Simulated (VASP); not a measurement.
Set up this calculation in VASP 6.6.1, as the native input.

| Quantity | Value |
| --- | --- |
| Task | relaxation of cell and atoms |
| Functional | PBE |
| Potentials or basis | VASP PAW PBE potentials, release 64 (Be, Cd, S) |
| Cutoff | 600 eV |
| k mesh | 8 × 8 × 12 |
| Occupations | gaussian, width 0.1 eV |
| Spin | no spin polarisation |
| Dipole correction | no |
| Further INCAR settings | ALGO = Normal; EDIFF = 1e-07; IBRION = 2; EDIFFG = -0.01; NSW = 100; ISIF = 3 |

The structure of Be3CdS2 lies in POSCAR:

```
Be3CdS2
1.0
    2.8337567600     -4.9027328000      0.0000000000
    2.8337567600      4.9027328000      0.0000000000
   -0.0214443100      0.0000000000      3.2332911100
Be Cd S
3 1 2
Direct
    0.0000000000      0.5000000000      0.5000000000
    0.5000000000      0.0000000000      0.5000000000
    0.5000000000      0.5000000000      0.5000000000
    0.0000000000      0.0000000000      0.0000000000
    0.6680000000      0.3320000000      0.0000000000
    0.3320000000      0.6680000000      0.0000000000
```

The cell was generated, and may not be a known phase.

These files were run (other wordings do the same):

INCAR

```
  PREC = Accurate
  ENCUT = 600
  EDIFF = 1E-7
  ISMEAR = 0
  SIGMA = 0.1
  LREAL = False
  LASPH = True
  NELM = 120
  ALGO = Normal
  ISIF = 3
  LWAVE = False
  LCHARG = False
  GGA = PE
  IBRION = 2
  NSW = 100
  EDIFFG = -0.01
  GGA_COMPAT = False
  NELMIN = 4
```

KPOINTS

```
regular mesh
0
Gamma
  8 8 12
```

Potentials or basis: VASP PAW PBE potentials, release 64 (Be, Cd, S).

Command:

```bash
$ cat potpaw_PBE.64/Be/POTCAR potpaw_PBE.64/Cd/POTCAR potpaw_PBE.64/S/POTCAR > POTCAR
$ mpirun -np 1 vasp_std > vasp.out
```

It gave:

```yaml
Relaxed_volume: 15.87 Å³/atom
Relaxed_cell: a = 5.799 Å, b = 5.799 Å, c = 3.279 Å, α = 104.44°, β = 104.44°, γ = 107.71°
Space_group_after_relaxing_to_0.1_Å: C2/m (No. 12)
Energy_gained_by_relaxing: 84.3 meV/atom
Ionic_steps: 44
Pressure_after_relaxing: 0.0 GPa
Band_gap_on_the_k_mesh: zero (bands 15 and 16 overlap by 1.63 eV)
```

Wall time 83 min on 1 thread of Intel(R) Xeon(R) 6975P-C (Granite Rapids), on a shared host, peak memory 0.67 GiB.
